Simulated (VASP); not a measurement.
# LiB16N16 (a cell with a defect) in VASP: single point with PBE

Aim: the single point of LiB16N16 (a cell with a defect) with PBE.

Program: VASP 6.6.1. These are calculated values, not measurements. Logs are shortened: lines on timing, memory, paths and dates and some standing lists are left out, and cuts for length are marked.

### 1 The cell of the first run

The cell holds a defect, 33 atoms: a = 6.277 Å, b = 6.277 Å, c = 6.277 Å, α = 109.47°, β = 109.47°, γ = 109.47°.

### 2 Single point, PBE

The input, INCAR:

```
ALGO = Normal ; EDIFF = 1E-6
ENCUT = 650 ; GGA = PE
GGA_COMPAT = False ; ISIF = 2
ISMEAR = -1 ; LASPH = True
LCHARG = True ; LELF = True
LREAL = Auto ; LVHAR = True
LWAVE = False ; NBANDS = 88
NELECT = 130.0 ; NELM = 120
PREC = Accurate ; SIGMA = 0.01
```

The input, KPOINTS:

```
k-points
0
Gamma
  1 1 1
```

The input, POSCAR:

```
LiB16N16
1.0
   -3.6241103800      3.6241103800     -3.6241103800
    3.6241103800      3.6241103800      3.6241103800
    3.6241103800     -3.6241103800     -3.6241103800
B N Li
16 16 1
Direct
   -0.0000742251     -0.0011495235     -0.0058182555
    0.0055547425      0.2515955378      0.7524853589
   -0.0004363830      0.4986758985      0.4939866098
   -0.0060558310      0.7457879911      0.2466688115
    0.2472214988     -0.0011470401      0.7468751545
    0.2524454015      0.2513838996      0.4991884381
    0.2457593469      0.4948705508      0.2466435639
    0.2207841142      0.7346921646     -0.0321451302
    0.4997732713      0.0137693102      0.5256089910
    0.4997411254      0.2484002709      0.2466668799
    0.4997360207      0.4948835195     -0.0073052411
    0.4997378143      0.7457842661      0.7409298334
    0.7787563579      0.0137499951      0.2470014448
    0.7522730309      0.2513754838     -0.0005926972
    0.7470444374      0.4986974210      0.7464929918
    0.7537314578      0.7488425339      0.5006274119
    0.0080338337      0.0009229851      0.2466653623
    0.0002588221      0.2485625176     -0.0025404855
   -0.0085738283      0.4926116516      0.7383534770
   -0.0007753627      0.7480568238      0.4969579597
    0.2473372514     -0.0036134385     -0.0057313376
    0.2505929469      0.2486127368      0.7472298622
    0.2494532189      0.4977672617      0.4958208530
    0.2347961046      0.7408598852      0.2464555177
    0.4997517487      0.0008929088      0.7549227847
    0.4997433329      0.2487897457      0.4990873098
    0.4997404356      0.5004222581      0.2466914377
    0.4996891127      0.7409083109     -0.0181721838
    0.7646869740      0.0058223944      0.5113516990
    0.7521603136      0.2488159591      0.2466824700
    0.7488844752      0.4977718146     -0.0036248896
    0.7500304116      0.7480697925      0.7461115188
    0.4997088416     -0.1282456800      0.2466496343
```

Potentials or basis: VASP PAW PBE potentials, release 64 (B, N, Li_sv).

Run with:

```bash
$ cat potpaw_PBE.64/B/POTCAR potpaw_PBE.64/N/POTCAR potpaw_PBE.64/Li_sv/POTCAR > POTCAR
$ mpirun -np 1 vasp_gam > vasp.out
```

OUTCAR:

```text
EDIFF = 1E-6
   ENCUT = 650
   GGA = PE
   ISIF = 2
   ISMEAR = -1
   LASPH = True
   LREAL = Auto
   NELECT = 130.0
   NELM = 120
   PREC = Accurate

 ion  position               nearest neighbor table
   1  1.000  0.999  0.994-  21 1.56  18 1.56  17 1.56  32 1.57
   2  0.006  0.252  0.752-  29 1.52  18 1.56  22 1.56  19 1.57
   3  1.000  0.499  0.494-  30 1.56  20 1.56  19 1.56  23 1.57
   4  0.994  0.746  0.247-  24 1.52  20 1.56  31 1.56  17 1.57
   5  0.247  0.999  0.747-  21 1.56  22 1.56  25 1.56  20 1.57
   6  0.252  0.251  0.499-  26 1.56  23 1.56  17 1.56  22 1.57
   7  0.246  0.495  0.247-  23 1.55  18 1.55  24 1.57  27 1.58  33 2.37
   8  0.221  0.735  0.968-  19 1.47  21 1.54  33 1.68  24 1.71  28 1.71
   9  0.500  0.014  0.526-  25 1.47  26 1.54  33 1.68  29 1.71  24 1.71
  10  0.500  0.248  0.247-  27 1.58  21 1.58  30 1.58  26 1.58  33 2.36
  11  0.500  0.495  0.993-  31 1.55  22 1.55  28 1.57  27 1.58  33 2.37
  12  0.500  0.746  0.741-  28 1.52  23 1.56  32 1.56  25 1.57
  13  0.779  0.014  0.247-  17 1.47  30 1.54  33 1.68  29 1.71  28 1.71
  14  0.752  0.251  0.999-  30 1.56  31 1.56  25 1.56  18 1.57
  15  0.747  0.499  0.746-  26 1.56  32 1.56  19 1.56  31 1.57
  16  0.754  0.749  0.501-  32 1.55  20 1.55  29 1.57  27 1.58  33 2.37
  17  0.008  0.001  0.247-  13 1.47   1 1.56   6 1.56   4 1.57
  18  0.000  0.249  0.997-   7 1.55   2 1.56   1 1.56  14 1.57
  19  0.991  0.493  0.738-   8 1.47   3 1.56  15 1.56   2 1.57
  20  0.999  0.748  0.497-  16 1.55   4 1.56   3 1.56   5 1.57
  21  0.247  0.996  0.994-   8 1.54   5 1.56   1 1.56  10 1.58
  22  0.251  0.249  0.747-  11 1.55   2 1.56   5 1.56   6 1.57
  23  0.249  0.498  0.496-   7 1.55  12 1.56   6 1.56   3 1.57
  24  0.235  0.741  0.246-   4 1.52   7 1.57  33 1.59   8 1.71   9 1.71
  25  0.500  0.001  0.755-   9 1.47  14 1.56   5 1.56  12 1.57
  26  0.500  0.249  0.499-   9 1.54   6 1.56  15 1.56  10 1.58
  27  0.500  0.500  0.247-  10 1.58   7 1.58  16 1.58  11 1.58
  28  0.500  0.741  0.982-  12 1.52  11 1.57  33 1.59   8 1.71  13 1.71
  29  0.765  0.006  0.511-   2 1.52  16 1.57  33 1.59  13 1.71   9 1.71
  30  0.752  0.249  0.247-  13 1.54  14 1.56   3 1.56  10 1.58
  31  0.749  0.498  0.996-  11 1.55   4 1.56  14 1.56  15 1.57
  32  0.750  0.748  0.746-  16 1.55  12 1.56  15 1.56   1 1.57
  33  0.500  0.872  0.247-  24 1.59  28 1.59  29 1.59   8 1.68  13 1.68   9 1.68  10 2.36   7 2.37
                            11 2.37  16 2.37

  LATTYP: Found a body centered cubic cell.
 ALAT       =     7.2482207600

  Lattice vectors:

 A1 = (  -3.6241103800,   3.6241103800,  -3.6241103800)
 A2 = (   3.6241103800,   3.6241103800,   3.6241103800)
 A3 = (   3.6241103800,  -3.6241103800,  -3.6241103800)

Analysis of symmetry for initial positions (statically):
=====================================================================
 Subroutine PRICEL returns:
 Original cell was already a primitive cell.

 Routine SETGRP: Setting up the symmetry group for a
 body centered cubic supercell.

 Subroutine GETGRP returns: Found  1 space group operations
 (whereof  1 operations were pure point group operations)
 out of a pool of 48 trial point group operations.

The static configuration has the point symmetry C_1 .

Analysis of symmetry for dynamics (positions and initial velocities):
=====================================================================
 Subroutine PRICEL returns:
 Original cell was already a primitive cell.

 Routine SETGRP: Setting up the symmetry group for a
 body centered cubic supercell.

 Subroutine GETGRP returns: Found  1 space group operations
 (whereof  1 operations were pure point group operations)
 out of a pool of 48 trial point group operations.

The dynamic configuration has the point symmetry C_1 .

 Subroutine INISYM returns: Found  1 space group operations
 (whereof  1 operations are pure point group operations),
 and found     1 'primitive' translations

----------------------------------------------------------------------------------------

                                     Primitive cell

  volume of cell :     190.3988

  direct lattice vectors                    reciprocal lattice vectors
    -3.624110380  3.624110380 -3.624110380     0.000000000  0.137964893 -0.137964893
     3.624110380  3.624110380  3.624110380     0.137964893  0.137964893  0.000000000
     3.624110380 -3.624110380 -3.624110380     0.137964893  0.000000000 -0.137964893

  length of vectors
     6.277143310  6.277143310  6.277143310     0.195111823  0.195111823  0.195111823

  position of ions in fractional coordinates (direct lattice)
     0.999925775  0.998850477  0.994181744
     0.005554743  0.251595538  0.752485359
     0.999563617  0.498675898  0.493986610
     0.993944169  0.745787991  0.246668812
     0.247221499  0.998852960  0.746875155
     0.252445401  0.251383900  0.499188438
[... 25 lines left out ...]
     0.750030412  0.748069792  0.746111519
     0.499708842  0.871754320  0.246649634

  ion indices of the primitive-cell ions
   primitive index   ion index
                 1           1
                 2           2
                 3           3
                 4           4
                 5           5
                 6           6
[... 25 lines left out ...]
                32          32
                33          33

----------------------------------------------------------------------------------------

 KPOINTS: k-points

Automatic generation of k-mesh.
 Grid dimensions read from file:
 generate k-points for:    1    1    1

 Generating k-lattice:

  Cartesian coordinates                     Fractional coordinates (reciprocal lattice)
     0.000000000  0.137964893 -0.137964893     1.000000000  0.000000000  0.000000000
     0.137964893  0.137964893  0.000000000     0.000000000  1.000000000  0.000000000
     0.137964893  0.000000000 -0.137964893     0.000000000  0.000000000  1.000000000

  Length of vectors
     0.195111823  0.195111823  0.195111823

  Shift w.r.t. Gamma in fractional coordinates (k-lattice)
     0.000000000  0.000000000  0.000000000

 Subroutine IBZKPT returns following result:
 ===========================================

 Found      1 irreducible k-points:

 Following reciprocal coordinates:
            Coordinates               Weight
  0.000000  0.000000  0.000000      1.000000
   k-points           NKPTS =      1   k-points in BZ     NKDIM =      1   number of bands    NBANDS=     88
   number of dos      NEDOS =    301   number of ions     NIONS =     33
   total plane-waves  NPLWV = 157464
   dimension x,y,z NGX =    54 NGY =   54 NGZ =   54
   dimension x,y,z NGXF=   108 NGYF=  108 NGZF=  108
   ions per type =              16  16   1
   NGX,Y,Z   is equivalent  to a cutoff of  14.30, 14.30, 14.30 a.u.
   NGXF,Y,Z  is equivalent  to a cutoff of  28.60, 28.60, 28.60 a.u.
 SYSTEM =  unknown system
   PREC   = accura    normal or accurate (medium, high low for compatibility)
   ISTART =      0    job   : 0-new  1-cont  2-samecut
   ICHARG =      2    charge: 1-file 2-atom 10-const
   ISPIN  =      1    spin polarized calculation?
   LNONCOLLINEAR =      F non collinear calculations
   LSORBIT =      F    spin-orbit coupling
   LASPH  =      T    aspherical Exc in radial PAW
   ENCUT  =  650.0 eV  47.77 Ry    6.91 a.u.  13.05 13.05 13.05*2*pi/ulx,y,z
   NELM   =    120;   NELMIN=  2; NELMDL= -5     # of ELM steps
   EDIFF  = 0.1E-05   stopping-criterion for ELM
   LREAL  =      T    real-space projection
   EDIFFG = 0.1E-04   stopping-criterion for IOM
   NSW    =      0    number of steps for IOM
   IBRION =     -1    ionic relax: 0-MD 1-quasi-New 2-CG
   NFREE  =      0    steps in history (QN), initial steepest desc. (CG)
   ISIF   =      2    stress and relaxation
   ISYM   =      2    0-nonsym 1-usesym 2-fastsym
   POTIM  = 0.5000    time-step for ionic-motion
   TEBEG  =    0.0;   TEEND  =   0.0 temperature during run
   PSTRESS=    0.0 pullay stress
   NELECT =     130.0000    total number of electrons
   NUPDOWN=      -1.0000    fix difference up-down
   EMIN   =  10.00;   EMAX   =-10.00  energy-range for DOS
   EFERMI =   0.00;   METHOD = LEGACY
   ISMEAR =    -1;   SIGMA  =   0.01  broadening in eV -4-tet -1-fermi 0-gaus
   EFERMI_NEDOS =   21; number of points for ismear=-14 and -15
   IALGO  =     38    algorithm
   IMIX   =      4    mixing-type and parameters
     AMIX     =   0.40;   BMIX     =  1.00
     AMIX_MAG =   1.60;   BMIX_MAG =  1.00
  volume/ion in A,a.u.               =       5.77        38.94
  Fermi-wavevector in a.u.,A,eV,Ry     =   1.441566  2.724165 28.274438  2.078113
  Thomas-Fermi vector in A             =   2.560184
   LORBIT       =      0    0 simple, 1 ext, 2 COOP (PROOUT), +10 PAW based schemes
   GGA     = PE    functional components
   LHFCALC =     F    Hartree Fock is set to
   AEXX    =    0.0000 exact exchange contribution
   IVDW    =     0    specifies the selected vdW correction
   LEPSILON=     F    determine dielectric tensor
   LRPA    =     F    only Hartree local field effects (RPA)
 non-spin polarized calculation
  energy-cutoff  :      650.00
  volume of cell :      190.40
 maximum number of plane-waves:      3554
 NGX is ok and might be reduce to    54

 number of electron     129.9999999 magnetization

 Free energy of the ion-electron system (eV)
  ---------------------------------------------------
  ext. energy  EPLUGINS =         0.00000000
  ---------------------------------------------------
  free energy    TOTEN  =      -281.65140214 eV

  energy without entropy =     -281.65140214  energy(sigma->0) =     -281.65140214

 E-fermi :   7.9924     XC(G=0): -12.8137

 val. band max:        7.5942439129   @ k =   0.0000   0.0000   0.0000
 cond. band min:      11.7832514937   @ k =   0.0000   0.0000   0.0000
 fundamental gap:      4.1890075808
 Fermi energy:         7.9923644061

 k-point     1 :       0.0000    0.0000    0.0000
  band No.  band energies     occupation
      1     -37.5435      2.00000
      2     -12.5404      2.00000
      3      -9.2648      2.00000
      4      -9.2645      2.00000
      5      -9.1387      2.00000
      6      -9.1370      2.00000
[... 69 lines left out ...]
     76      16.8914      0.00000
     77      16.9362      0.00000
 [bands above 77 left out]

------------------------ aborting loop because EDIFF is reached ----------------------------------------

  FORCE on cell =-STRESS in cart. coord.  units (eV):
  Direction    XX          YY          ZZ          XY          YZ          ZX
  --------------------------------------------------------------------------------------
  -------------------------------------------------------------------------------------
  Total        6.9154941      6.9192382      6.9195503     -5.5080322     -5.5904372     -5.5272131
  in kB       58.1928402     58.2243469     58.2269726    -46.3492606    -47.0426865    -46.5106655
  external PRESSURE =      58.2147199 kB  Pullay stress =       0.0000000 kB

 VOLUME and BASIS-vectors are now :
 -----------------------------------------------------------------------------
  energy-cutoff  :      650.00
  volume of cell :      190.40
      direct lattice vectors                 reciprocal lattice vectors
    -3.624110380  3.624110380 -3.624110380     0.000000000  0.137964893 -0.137964893
     3.624110380  3.624110380  3.624110380     0.137964893  0.137964893  0.000000000
     3.624110380 -3.624110380 -3.624110380     0.137964893  0.000000000 -0.137964893

 POSITION                                       TOTAL-FORCE (eV/Angst)
 -----------------------------------------------------------------------------------
      3.59913      3.64076     -3.60692        -0.003347      0.002507      0.002166
      3.61877     -1.79515     -1.83541        -0.002095      0.007016      0.005650
     -0.02501      3.63952     -3.60553        -0.002940      0.000559      0.002380
     -0.00539      5.41103     -1.79330         0.000003      0.003391      0.007033
      5.43075      1.80915      0.01724        -0.002361      0.001167     -0.002836
      1.80527      0.01682     -1.81296        -0.003166     -0.000090     -0.002896
[... 25 lines left out ...]
      2.69688      2.72529     -2.71110         0.002138      0.001978     -0.001836
      2.24222      4.07645      0.45445         0.040485      0.009435      0.007890
 -----------------------------------------------------------------------------------
    total drift:                                0.018905     -0.012662     -0.012431

  FREE ENERGIE OF THE ION-ELECTRON SYSTEM (eV)
  ---------------------------------------------------
  free  energy   TOTEN  =      -281.6514021385 eV

  energy  without entropy=     -281.6514021385  energy(sigma->0) =     -281.65140214
```

It used 74 s of CPU time on 1 thread of Intel(R) Xeon(R) Processor (Emerald Rapids), with other jobs on the host.

Results:

| Property | Result |
| --- | --- |
| Free energy | -281.6514 eV |
| Largest force | 0.098 eV/Å |

Forces in eV/Å, atoms in the order of the input:
```
B   -0.003  0.003  0.002
B   -0.002  0.007  0.006
B   -0.003  0.001  0.002
B    0.000  0.003  0.007
B   -0.002  0.001 -0.003
B   -0.003  0.000 -0.003
B   -0.005  0.002 -0.003
B   -0.004  0.011  0.013
B   -0.011 -0.003  0.001
B   -0.003 -0.002 -0.003
B    0.003 -0.003 -0.003
B   -0.001  0.007  0.006
B   -0.015  0.015  0.017
B   -0.003 -0.003  0.002
B   -0.004 -0.003  0.000
B   -0.003 -0.002  0.005
N   -0.007  0.002 -0.015
N    0.004 -0.002 -0.001
N   -0.009 -0.013  0.002
N    0.001  0.001 -0.002
N    0.004  0.003  0.001
N   -0.002  0.000  0.001
N    0.002 -0.001  0.003
N    0.043 -0.082  0.016
N    0.009 -0.011 -0.012
N    0.005  0.009  0.009
N   -0.001  0.004  0.003
N   -0.078  0.031  0.027
N    0.044  0.013 -0.086
N    0.004 -0.002  0.002
N   -0.003  0.001 -0.001
N    0.002  0.002 -0.002
Li   0.040  0.009  0.008
```

Levels at points of the mesh, in eV from the Fermi level:
```tsv
k point	band 63	band 64	band 65	band 66	band 67	band 68
(0.00, 0.00, 0.00)	-0.45	-0.40	-0.40	3.79	3.79	4.11
```

Caveat: the k points lie up to 1.23 Å⁻¹ apart, too coarse for converged energies, forces and pressures; the cell carries a net charge on a neutralising background, which shifts energy and pressure; the cell is charged against a uniform background, so pressure and absolute levels hang on convention.
